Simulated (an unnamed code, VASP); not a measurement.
**SnO in VASP and in the unnamed code**

File INCAR:

```
SYSTEM = SnO
  PREC = Accurate
  ENCUT = 520
  EDIFF = 1E-6
  ISMEAR = 0
  SIGMA = 0.05
  LREAL = .False.
  LASPH = .True.
  NELM = 120
  ALGO = Normal
  ISIF = 2
  LWAVE = .False.
  LCHARG = .False.
  LDIPOL = .True.
  IDIPOL = 3
  DIPOL = 0.5 0.5 0.410
  GGA = PE
  IVDW = 12
  NBANDS = 50
  GGA_COMPAT = .False.
  NELMDL = -8
```

Contents of KPOINTS:

```
regular mesh
0
Gamma
  7 8 1
  0 0 0
```

File POSCAR:

```
SnO
1.0
    3.9397257363      0.0000000000      0.0000000000
    0.0000000000      3.3762903393      0.0000000000
    0.0000000000      0.0000000000     22.8268120960
Sn O
4 4
Direct
    0.1289479772      0.2500000000      0.3138154385
    0.6289479772      0.7500000000      0.1971365945
    1.4622813105      1.0833333333      0.6232500638
    0.9622813105      0.5833333333      0.5065712198
    0.4310520228      0.7500000000      0.2846288094
   -0.0689479772      0.2500000000      0.2263232236
    1.1601772649      0.5833333333      0.5940634347
    1.6601772649      1.0833333333      0.5357578490
```

Input for the unnamed code:

```yaml
crystal:
  lattice:
    - [3.9397257363, 0.0, 0.0]
    - [0.0, 3.3762903393, 0.0]
    - [0.0, 0.0, 22.826812096]
  atoms:
    - { symbol: Sn, position: [0.1289479772, 0.25, 0.3138154385] }
    - { symbol: Sn, position: [0.6289479772, 0.75, 0.1971365945] }
    - { symbol: O, position: [0.4310520228, 0.75, 0.2846288094] }
    - { symbol: O, position: [-0.0689479772, 0.25, 0.2263232236] }
    - { symbol: Sn, position: [1.4622813105, 1.0833333333, 0.6232500638] }
    - { symbol: Sn, position: [0.9622813105, 0.5833333333, 0.5065712198] }
    - { symbol: O, position: [1.1601772649, 0.5833333333, 0.5940634347] }
    - { symbol: O, position: [1.6601772649, 1.0833333333, 0.535757849] }
basis:
  ecutwfc: 420
kpoints:
  mp_grid: { grid: [7, 8, 1] }
hamiltonian:
  xc: pbe
  pseudopotentials: { kind: paw, paw: { folder: soft_1 } }
  dispersion: d3bj
scf:
  occupations: { method: gaussian, width: 0.05 }
output:
  forces: true
  eigenvalues: true
efield:
  axis: 3
  dipole_correction: true
  ramp_width: 0.04
```

Alike in both runs: task single point; functional PBE; dispersion D3(BJ); k mesh 7 × 8 × 1; occupations gaussian, width 0.05 eV; no spin polarisation.

```csv
,VASP,unnamed code
version,VASP 6.6.1,unnamed code
potentials or method,"VASP PAW PBE potentials, release 64 (Sn_d, O), cutoff 520 eV","scalar-relativistic, plane waves, PAW"
valence electrons in the cell,80,80
```

```tsv
	VASP	unnamed code	unnamed code less VASP
gap on the k mesh at the Fermi level (eV)	2.31	2.32	+0.016
least direct gap on the mesh (eV)	2.65	2.67	+0.014
rms of the force components (eV/Å)	0.049	0.018	-0.0308
```

Cost of the runs:

- unnamed code: 11 s of wall time on 2 threads of an Intel Xeon 6975P-C (Granite Rapids), started by `dft run input.yaml --threads 2 --pin off --max-ram 6144MiB --backend cpu --events-out ev --progress --plain --runs-dir out`.

Each time is that of a single run on a host shared with other jobs, which can slow it. A run may also have computed things that aren't shown. The unnamed code was a development build. These times show the scale of the cost.
